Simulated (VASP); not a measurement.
# CdC2 (I4/mmm) in VASP: a series of runs

The runs below take CdC2 through single point, relaxation of cell and atoms, with LDA.

All numbers are computed with VASP 6.6.1; they aren't measurements. Logs are shortened: lines on timing, memory, paths and dates and some standing lists are left out, and cuts for length are marked.

## Step 1: The cell of the first run

Symmetry: I4/mmm, No. 139, tetragonal system. Conventional cell: a = 3.907 Å, b = 3.907 Å, c = 5.412 Å, α = 90.00°, β = 90.00°, γ = 90.00°. Cd (site symmetry 4/mmm) has 10 C at 2.09 to 2.83 Å within 2.9 Å. C (site symmetry 4mm) has 1 C at 1.24 Å within 1.7 Å.

## Step 2: Single point, LDA

File INCAR:

```
SYSTEM = CdC2
ALGO = Normal
EDIFF = 1E-7
ENCUT = 520
GGA = CA
ISIF = 2
ISMEAR = 0
LASPH = .True.
LCHARG = .False.
LREAL = .False.
LWAVE = .False.
NBANDS = 17
NELM = 60
PREC = Accurate
SIGMA = 0.01
```

File KPOINTS:

```
k-points
0
Gamma
  8 8 8
  0 0 0
```

File POSCAR:

```
CdC2
1.0
   -1.9537169887      1.9537169887      2.7059619879
    1.9537169887     -1.9537169887      2.7059619879
    1.9537169887      1.9537169887     -2.7059619879
Cd C
1 2
Direct
    0.0000000000      0.0000000000      0.0000000000
    0.6144185111      0.6144185111      0.0000000000
    0.3855814889      0.3855814889      0.0000000000
```

Potentials or basis: VASP PAW LDA potentials, release 64 (Cd, C).

Command:

```
$ cat potpaw_LDA.64/Cd/POTCAR potpaw_LDA.64/C/POTCAR > POTCAR
$ mpirun -np 1 vasp_std > vasp.out
```

OUTCAR:

```text
SYSTEM = CdC2
   EDIFF = 1E-7
   ENCUT = 520
   GGA = CA
   ISIF = 2
   ISMEAR = 0
   LASPH = .True.
   LREAL = .False.
   NELM = 60
   PREC = Accurate

 ion  position               nearest neighbor table
   1  0.000  0.000  0.000-   2 2.09   3 2.09   2 2.83   3 2.83   2 2.83   2 2.83   2 2.83   3 2.83
                             3 2.83   3 2.83
   2  0.614  0.614  0.000-   3 1.24   1 2.09   1 2.83   1 2.83   1 2.83   1 2.83
   3  0.386  0.386  0.000-   2 1.24   1 2.09   1 2.83   1 2.83   1 2.83   1 2.83

  LATTYP: Found a body centered tetragonal cell.
 ALAT       =     3.9074339774
 C/A-ratio  =     1.3850327369

  Lattice vectors:

 A1 = (  -1.9537169887,   1.9537169887,   2.7059619879)
 A2 = (   1.9537169887,  -1.9537169887,   2.7059619879)
 A3 = (   1.9537169887,   1.9537169887,  -2.7059619879)

Analysis of symmetry for initial positions (statically):
=====================================================================
 Subroutine PRICEL returns:
 Original cell was already a primitive cell.

 Routine SETGRP: Setting up the symmetry group for a
 body centered tetragonal supercell.

 Subroutine GETGRP returns: Found 16 space group operations
 (whereof 16 operations were pure point group operations)
 out of a pool of 16 trial point group operations.

The static configuration has the point symmetry D_4h.

Analysis of symmetry for dynamics (positions and initial velocities):
=====================================================================
 Subroutine PRICEL returns:
 Original cell was already a primitive cell.

 Routine SETGRP: Setting up the symmetry group for a
 body centered tetragonal supercell.

 Subroutine GETGRP returns: Found 16 space group operations
 (whereof 16 operations were pure point group operations)
 out of a pool of 16 trial point group operations.

The dynamic configuration has the point symmetry D_4h.

 Subroutine INISYM returns: Found 16 space group operations
 (whereof 16 operations are pure point group operations),
 and found     1 'primitive' translations

----------------------------------------------------------------------------------------

                                     Primitive cell

  volume of cell :      41.3147

  direct lattice vectors                    reciprocal lattice vectors
    -1.953716989  1.953716989  2.705961988     0.000000000  0.255922430  0.184777171
     1.953716989 -1.953716989  2.705961988     0.255922430  0.000000000  0.184777171
     1.953716989  1.953716989 -2.705961988     0.255922430  0.255922430  0.000000000

  length of vectors
     3.867331176  3.867331176  3.867331176     0.315656290  0.315656290  0.361928972

  position of ions in fractional coordinates (direct lattice)
     0.000000000  0.000000000  0.000000000
     0.614418511  0.614418511  0.000000000
     0.385581489  0.385581489  0.000000000

  ion indices of the primitive-cell ions
   primitive index   ion index
                 1           1
                 2           2
                 3           3

----------------------------------------------------------------------------------------

 KPOINTS: k-points

Automatic generation of k-mesh.
 Grid dimensions read from file:
 generate k-points for:    8    8    8

 Generating k-lattice:

  Cartesian coordinates                     Fractional coordinates (reciprocal lattice)
     0.000000000  0.031990304  0.023097146     0.125000000  0.000000000  0.000000000
     0.031990304  0.000000000  0.023097146     0.000000000  0.125000000  0.000000000
     0.031990304  0.031990304  0.000000000     0.000000000  0.000000000  0.125000000

  Length of vectors
     0.039457036  0.039457036  0.045241121

  Shift w.r.t. Gamma in fractional coordinates (k-lattice)
     0.000000000  0.000000000  0.000000000

 Subroutine IBZKPT returns following result:
 ===========================================

 Found     59 irreducible k-points:

 Following reciprocal coordinates:
            Coordinates               Weight
  0.000000  0.000000  0.000000      1.000000
  0.125000 -0.000000  0.000000      8.000000
  0.250000 -0.000000  0.000000      8.000000
  0.375000  0.000000 -0.000000      8.000000
  0.500000 -0.000000  0.000000      4.000000
  0.125000  0.125000  0.000000      8.000000
[... 16 lines left out ...]
  0.250000  0.125000  0.125000     16.000000
  0.375000  0.125000  0.125000      8.000000
 [... further k-points ...]
   k-points           NKPTS =     59   k-points in BZ     NKDIM =     59   number of bands    NBANDS=     17
   number of dos      NEDOS =    301   number of ions     NIONS =      3
   total plane-waves  NPLWV =  27000
   dimension x,y,z NGX =    30 NGY =   30 NGZ =   30
   dimension x,y,z NGXF=    60 NGYF=   60 NGZF=   60
   ions per type =               1   2
   NGX,Y,Z   is equivalent  to a cutoff of  12.90, 12.90, 12.90 a.u.
   NGXF,Y,Z  is equivalent  to a cutoff of  25.79, 25.79, 25.79 a.u.
 SYSTEM =  CdC2
   PREC   = accura    normal or accurate (medium, high low for compatibility)
   ISTART =      0    job   : 0-new  1-cont  2-samecut
   ICHARG =      2    charge: 1-file 2-atom 10-const
   ISPIN  =      1    spin polarized calculation?
   LNONCOLLINEAR =      F non collinear calculations
   LSORBIT =      F    spin-orbit coupling
   LASPH  =      T    aspherical Exc in radial PAW
   ENCUT  =  520.0 eV  38.22 Ry    6.18 a.u.   7.19  7.19  7.19*2*pi/ulx,y,z
   NELM   =     60;   NELMIN=  2; NELMDL= -5     # of ELM steps
   EDIFF  = 0.1E-06   stopping-criterion for ELM
   LREAL  =      F    real-space projection
   EDIFFG = 0.1E-05   stopping-criterion for IOM
   NSW    =      0    number of steps for IOM
   IBRION =     -1    ionic relax: 0-MD 1-quasi-New 2-CG
   NFREE  =      0    steps in history (QN), initial steepest desc. (CG)
   ISIF   =      2    stress and relaxation
   ISYM   =      2    0-nonsym 1-usesym 2-fastsym
   POTIM  = 0.5000    time-step for ionic-motion
   TEBEG  =    0.0;   TEEND  =   0.0 temperature during run
   PSTRESS=    0.0 pullay stress
   NELECT =      20.0000    total number of electrons
   NUPDOWN=      -1.0000    fix difference up-down
   EMIN   =  10.00;   EMAX   =-10.00  energy-range for DOS
   EFERMI =   0.00;   METHOD = LEGACY
   ISMEAR =     0;   SIGMA  =   0.01  broadening in eV -4-tet -1-fermi 0-gaus
   EFERMI_NEDOS =   21; number of points for ismear=-14 and -15
   IALGO  =     38    algorithm
   IMIX   =      4    mixing-type and parameters
     AMIX     =   0.40;   BMIX     =  1.00
     AMIX_MAG =   1.60;   BMIX_MAG =  1.00
  volume/ion in A,a.u.               =      13.77        92.94
  Fermi-wavevector in a.u.,A,eV,Ry     =   1.285434  2.429118 22.481463  1.652341
  Thomas-Fermi vector in A             =   2.417569
   LORBIT       =      0    0 simple, 1 ext, 2 COOP (PROOUT), +10 PAW based schemes
   GGA     = CA    functional components
   LHFCALC =     F    Hartree Fock is set to
   AEXX    =    0.0000 exact exchange contribution
   IVDW    =     0    specifies the selected vdW correction
   LEPSILON=     F    determine dielectric tensor
   LRPA    =     F    only Hartree local field effects (RPA)
 non-spin polarized calculation
 Gauss-broadening in eV      SIGMA  =   0.01
  energy-cutoff  :      520.00
  volume of cell :       41.31
 maximum number of plane-waves:      1126
 NGX is ok and might be reduce to    30
   NGX = 15   NGY = 15   NGZ = 15

 number of electron      20.0000008 magnetization

 Free energy of the ion-electron system (eV)
  ---------------------------------------------------
  ext. energy  EPLUGINS =         0.00000000
  ---------------------------------------------------
  free energy    TOTEN  =       -18.17296929 eV

  energy without entropy =      -18.17296929  energy(sigma->0) =      -18.17296929

 E-fermi :   1.8047     XC(G=0): -10.9231

 val. band max:        1.7312634189   @ k =  -0.2500   0.2500   0.2500
 cond. band min:       4.8145620749   @ k =   0.5000   0.5000   0.0000
 fundamental gap:      3.0832986560
 Fermi energy:         1.8046991687

 k-point     1 :       0.0000    0.0000    0.0000
  band No.  band energies     occupation
      1     -12.2931      2.00000
      2      -6.7594      2.00000
      3      -5.8805      2.00000
      4      -5.8805      2.00000
      5      -5.6589      2.00000
      6      -5.6252      2.00000
[... 9 lines left out ...]
     16      12.6743      0.00000
     17      13.3636      0.00000

 k-point     2 :       0.1250   -0.0000    0.0000
  band No.  band energies     occupation
      1     -12.2035      2.00000
      2      -6.8351      2.00000
      3      -5.8904      2.00000
      4      -5.8668      2.00000
      5      -5.6530      2.00000
      6      -5.6481      2.00000
[... 9 lines left out ...]
     16      12.5774      0.00000
     17      13.8226      0.00000

 k-point     3 :       0.2500   -0.0000    0.0000
  band No.  band energies     occupation
      1     -11.9711      2.00000
      2      -7.0390      2.00000
      3      -5.9321      2.00000
      4      -5.9002      2.00000
      5      -5.6302      2.00000
      6      -5.6257      2.00000
[... 9 lines left out ...]
     16      12.8477      0.00000
     17      14.8873      0.00000

 k-point     4 :       0.3750    0.0000   -0.0000
  band No.  band energies     occupation
      1     -11.7104      2.00000
      2      -7.2747      2.00000
      3      -6.0202      2.00000
      4      -5.9869      2.00000
      5      -5.5756      2.00000
      6      -5.5499      2.00000
[... 9 lines left out ...]
     16      13.3256      0.00000
     17      15.8259      0.00000

 k-point     5 :       0.5000   -0.0000    0.0000
  band No.  band energies     occupation
      1     -11.5915      2.00000
      2      -7.3842      2.00000
      3      -6.0715      2.00000
      4      -6.0268      2.00000
      5      -5.5493      2.00000
      6      -5.5102      2.00000
[... 9 lines left out ...]
     16      13.5678      0.00000
     17      16.2804      0.00000

 k-point     6 :       0.1250    0.1250    0.0000
  band No.  band energies     occupation
      1     -12.0580      2.00000
      2      -7.0427      2.00000
      3      -5.8941      2.00000
      4      -5.8830      2.00000
      5      -5.6476      2.00000
      6      -5.6194      2.00000
[... 9 lines left out ...]
     16      13.0541      0.00000
     17      14.2760      0.00000

 k-point     7 :       0.2500    0.1250    0.0000
  band No.  band energies     occupation
      1     -11.8195      2.00000
      2      -7.2572      2.00000
      3      -5.9610      2.00000
      4      -5.9140      2.00000
      5      -5.6106      2.00000
      6      -5.5529      2.00000
[... 9 lines left out ...]
     16      13.5401      0.00000
     17      15.0351      0.00000

 k-point     8 :       0.3750    0.1250    0.0000
  band No.  band energies     occupation
      1     -11.6236      2.00000
      2      -7.3625      2.00000
      3      -6.0291      2.00000
      4      -5.9548      2.00000
      5      -5.5603      2.00000
      6      -5.5088      2.00000
[... 9 lines left out ...]
     16      13.8802      0.00000
     17      15.8060      0.00000
[... 203 lines left out ...]
      1     -11.6845      2.00000
      2      -6.6726      2.00000
      3      -6.0474      2.00000
      4      -5.5848      2.00000
      5      -5.4715      2.00000
      6      -5.4236      2.00000
[... 9 lines left out ...]
     16      15.6087      0.00000
     17      17.5028      0.00000

 k-point    20 :      -0.3750    0.3750    0.0000
  band No.  band energies     occupation
      1     -11.7637      2.00000
      2      -6.5763      2.00000
      3      -6.0408      2.00000
      4      -5.5816      2.00000
      5      -5.5493      2.00000
      6      -5.4853      2.00000
[... 9 lines left out ...]
     16      15.4237      0.00000
     17      17.2393      0.00000

 k-point    21 :       0.5000    0.5000    0.0000
  band No.  band energies     occupation
      1     -11.6978      2.00000
      2      -6.5437      2.00000
      3      -6.0683      2.00000
      4      -5.4927      2.00000
      5      -5.4446      2.00000
      6      -5.3503      2.00000
[... 9 lines left out ...]
     16      15.2864      0.00000
     17      18.0738      0.00000

 k-point    22 :       0.1250    0.1250    0.1250
  band No.  band energies     occupation
      1     -11.8517      2.00000
      2      -7.0086      2.00000
      3      -5.9600      2.00000
      4      -5.9241      2.00000
      5      -5.5701      2.00000
      6      -5.5598      2.00000
[... 9 lines left out ...]
     16      14.8451      0.00000
     17      15.1902      0.00000

 k-point    23 :       0.2500    0.1250    0.1250
  band No.  band energies     occupation
      1     -11.6651      2.00000
      2      -7.2243      2.00000
      3      -5.9719      2.00000
      4      -5.9491      2.00000
      5      -5.5299      2.00000
      6      -5.4843      2.00000
[... 9 lines left out ...]
     16      15.2381      0.00000
     17      16.1964      0.00000

 k-point    24 :       0.3750    0.1250    0.1250
  band No.  band energies     occupation
      1     -11.5833      2.00000
      2      -7.3154      2.00000
      3      -5.9757      2.00000
      4      -5.9472      2.00000
      5      -5.5077      2.00000
      6      -5.4718      2.00000
[... 9 lines left out ...]
     16      15.2923      0.00000
     17      16.6144      0.00000

 [... further k-points ...]

------------------------ aborting loop because EDIFF is reached ----------------------------------------

  FORCE on cell =-STRESS in cart. coord.  units (eV):
  Direction    XX          YY          ZZ          XY          YZ          ZX
  --------------------------------------------------------------------------------------
  -------------------------------------------------------------------------------------
  Total        1.1001661      1.1001661      1.7620893      0.0000000      0.0000000      0.0000000
  in kB       42.6642238     42.6642238     68.3334748      0.0000000      0.0000000      0.0000000
  external PRESSURE =      51.2206408 kB  Pullay stress =       0.0000000 kB

 VOLUME and BASIS-vectors are now :
 -----------------------------------------------------------------------------
  energy-cutoff  :      520.00
  volume of cell :       41.31
      direct lattice vectors                 reciprocal lattice vectors
    -1.953716989  1.953716989  2.705961988     0.000000000  0.255922430  0.184777171
     1.953716989 -1.953716989  2.705961988     0.255922430  0.000000000  0.184777171
     1.953716989  1.953716989 -2.705961988     0.255922430  0.255922430  0.000000000

 POSITION                                       TOTAL-FORCE (eV/Angst)
 -----------------------------------------------------------------------------------
      0.00000      0.00000      0.00000         0.000000      0.000000     -0.000000
      0.00000      0.00000      3.32519        -0.000000     -0.000000     -0.038752
      0.00000      0.00000      2.08674         0.000000      0.000000      0.038752
 -----------------------------------------------------------------------------------
    total drift:                               -0.000000     -0.000000     -0.000000

  FREE ENERGIE OF THE ION-ELECTRON SYSTEM (eV)
  ---------------------------------------------------
  free  energy   TOTEN  =       -18.1729692889 eV

  energy  without entropy=      -18.1729692889  energy(sigma->0) =      -18.17296929
```

It took 18 s on 1 thread of Intel Xeon 6975P-C (Granite Rapids), shared host; peak memory 0.17 GiB.

Results:

| Item | Value |
| --- | --- |
| Free energy | -18.1730 eV |
| Pressure | 5.1 GPa |
| Largest force | 0.039 eV/Å |
| Band gap on the k mesh | 3.08 eV (least direct gap 3.64 eV) |

Forces in eV/Å, atoms in the order of the input:
```
Cd   0.000  0.000  0.000
C    0.000  0.000 -0.039
C    0.000  0.000  0.039
```

Caveat: the cell stands under pressure.

## Step 3: Relaxation of cell and atoms, LDA, target pressure 4 GPa, at which the enthalpy is minimised

This run uses another cell than the first one, of 15.08 Å³/atom.

File INCAR:

```
  PREC = Accurate
  ENCUT = 600
  EDIFF = 1E-6
  ISMEAR = 0
  SIGMA = 0.01
  LREAL = False
  LASPH = True
  NELM = 60
  ALGO = Normal
  ISIF = 3
  LWAVE = False
  LCHARG = False
  IBRION = 2
  NSW = 80
  EDIFFG = -0.001
  PSTRESS = 40.0
```

File KPOINTS:

```
Automatic mesh
0
Gamma
  8 8 8
```

File POSCAR:

```
CdC2
1.0
   -2.0493738023      2.0493738023      2.6934399217
    2.0493738023     -2.0493738023      2.6934399217
    2.0493738023      2.0493738023     -2.6934399217
Cd C
1 2
Direct
    0.0000000000      0.0000000000      0.0000000000
    0.6148719676      0.6148719676      0.0000000000
    0.3851280324      0.3851280324      0.0000000000
```

Potentials or basis: VASP PAW LDA potentials, release 64 (Cd, C).

Command:

```
$ cat potpaw_LDA.64/Cd/POTCAR potpaw_LDA.64/C/POTCAR > POTCAR
$ mpirun -np 1 vasp_std > vasp.out
```

Run time: 2.1 min. Hardware: 1 thread of Intel Xeon 6975P-C (Granite Rapids), shared host; peak memory 0.2 GiB.

The run converged. Its results:

* Free energy: -18.1822 eV
* Relaxed volume: 13.76 Å³/atom
* Relaxed cell: a = 3.872 Å, b = 3.872 Å, c = 3.872 Å, α = 119.61°, β = 119.61°, γ = 90.68°
* Space group after relaxing (to 0.1 Å): I4/mmm (No. 139)
* Energy change on relaxing (the run minimises the enthalpy): +13.2 meV/atom
* Ionic steps: 30
* Pressure after relaxing: 4.0 GPa
* Band gap on the k mesh: 3.04 eV (least direct gap 3.58 eV)

The path:
| step | energy change (eV) | largest force (eV/Å) | pressure (GPa) | volume (Å³) |
| --- | --- | --- | --- | --- |
| 1 | 0.0000 | 0.0610 | 0.81 | 45.25 |
| 2 | 0.0258 | 1.0424 | 5.34 | 43.31 |
| 3 | 0.0250 | 1.0236 | 5.27 | 43.34 |
| 4 | 0.0256 | 0.6783 | 5.26 | 43.01 |
| 5 | 0.0389 | 0.3237 | 5.49 | 42.05 |
| 6 | 0.0415 | 0.4360 | 5.53 | 41.94 |
| 7 | 0.0391 | 0.3990 | 5.28 | 41.88 |
| 8 | 0.0349 | 0.2965 | 4.57 | 41.72 |
| 9 | 0.0380 | 0.1093 | 3.44 | 41.37 |
| 10 | 0.0369 | 0.1292 | 3.58 | 41.41 |
| 11 | 0.0381 | 0.1495 | 4.04 | 41.37 |
| 12 | 0.0374 | 0.0214 | 3.86 | 41.39 |
| 13 | 0.0374 | 0.0170 | 3.83 | 41.39 |
| 14 | 0.0378 | 0.0101 | 3.86 | 41.37 |
| 15 | 0.0391 | 0.0104 | 4.04 | 41.32 |
| 16 | 0.0387 | 0.0036 | 3.99 | 41.34 |
| 17 | 0.0386 | 0.0033 | 3.99 | 41.34 |
| 18 | 0.0385 | 0.0011 | 3.95 | 41.34 |
| 19 | 0.0386 | 0.0017 | 3.97 | 41.34 |
| 20 | 0.0387 | 0.0005 | 3.97 | 41.34 |
| 21 | 0.0390 | 0.0027 | 3.97 | 41.32 |
| 22 | 0.0396 | 0.0096 | 4.00 | 41.30 |
| 23 | 0.0398 | 0.0238 | 3.95 | 41.29 |
| 24 | 0.0397 | 0.0010 | 3.98 | 41.30 |
| 25 | 0.0396 | 0.0006 | 3.99 | 41.30 |
| 26 | 0.0397 | 0.0007 | 3.98 | 41.30 |
| 27 | 0.0399 | 0.0002 | 4.02 | 41.29 |
| 28 | 0.0398 | 0.0005 | 4.00 | 41.29 |
| 29 | 0.0397 | 0.0002 | 4.01 | 41.29 |
| 30 | 0.0397 | 0.0003 | 4.00 | 41.29 |

Final structure:
```cif
data_structure
_symmetry_space_group_name_H-M 'P 1'
_symmetry_Int_Tables_number 1
_cell_length_a 3.8722
_cell_length_b 3.8722
_cell_length_c 3.8722
_cell_angle_alpha 119.608
_cell_angle_beta 119.608
_cell_angle_gamma 90.680
_cell_volume 41.29
loop_
_atom_site_label
_atom_site_type_symbol
_atom_site_fract_x
_atom_site_fract_y
_atom_site_fract_z
_atom_site_occupancy
Cd1 Cd 0.00000 0.00000 0.00000 1
C1 C 0.61390 0.61390 0.00000 1
C2 C 0.38610 0.38610 0.00000 1
```

Levels at points of the mesh, in eV from the valence-band top:
| k point | band 8 | band 9 | band 10 | band 11 | band 12 | band 13 |
| --- | --- | --- | --- | --- | --- | --- |
| (0.00, 0.00, 0.00) | -3.52 | -1.63 | -1.63 | 4.53 | 4.53 | 7.03 |
| (0.50, 0.00, 0.00) | -3.10 | -1.39 | -0.97 | 3.20 | 4.01 | 6.10 |
| (0.50, 0.50, 0.00) | -4.81 | -2.85 | -2.28 | 3.04 | 6.31 | 7.12 |
| (0.50, 0.50, 0.50) | -3.28 | -3.28 | -1.60 | 3.59 | 6.95 | 6.95 |

Caveat: the cell is relaxed towards a set pressure, so the run minimises the enthalpy, not the energy. A k mesh can miss the band edges.
